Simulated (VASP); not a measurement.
**Cr: single point with PBE**

The system is Cr.

```
Cr
1.0
    -1.44195    1.44195    1.44195
     1.44195   -1.44195    1.44195
     2.88390    2.88390    0.00000
Cr
2
Direct
  0.00000 0.00000 0.00000
  0.50000 0.50000 0.50000
```

| Item | Value |
| --- | --- |
| Program | VASP 6.6.1 |
| Task | single point |
| Functional | PBE |
| Potentials or basis | VASP PAW PBE potentials, release 64 (Cr_pv) |
| Cutoff | 500 eV |
| k mesh | 11 × 11 × 7 |
| Occupations | fermi-dirac, width 0.1 eV |
| Spin | collinear spin, antiferromagnetic start |
| Starting moments | [3.0, -3.0] μB |

```json
{
 "Pressure": "-9.2 GPa",
 "Band gap on the k mesh": "zero (filled and empty bands overlap)",
 "Net moment": "0.00 μB per cell",
 "Valence electrons inside the program's atomic spheres": "Cr 10.98"
}
```

Stress tensor (GPa, compression positive):
```
-9.13 -0.07  0.00
-0.07 -9.13  0.00
 0.00  0.00 -9.20
```

Levels at points of the mesh, in eV from the Fermi level:
Spin up:
| k point | band 10 | band 11 | band 12 | band 13 | band 14 | band 15 |
| --- | --- | --- | --- | --- | --- | --- |
| (0.00, 0.00, 0.00) | -0.84 | -0.84 | -0.84 | 1.06 | 1.11 | 1.12 |
Spin down:
```csv
k point,band 10,band 11,band 12,band 13,band 14,band 15
"(0.00, 0.00, 0.00)",-0.84,-0.84,-0.84,1.06,1.11,1.12
```

Run time: 4 min on 1 thread of Intel Xeon 8259CL, on a shared host, peak memory 0.21 GiB.

Caveat: the cell stands under tension; an empty level that is flat over the whole mesh can mark a ghost state of the potentials, or a narrow d or f band; the moments typed at the start vanished in this run.
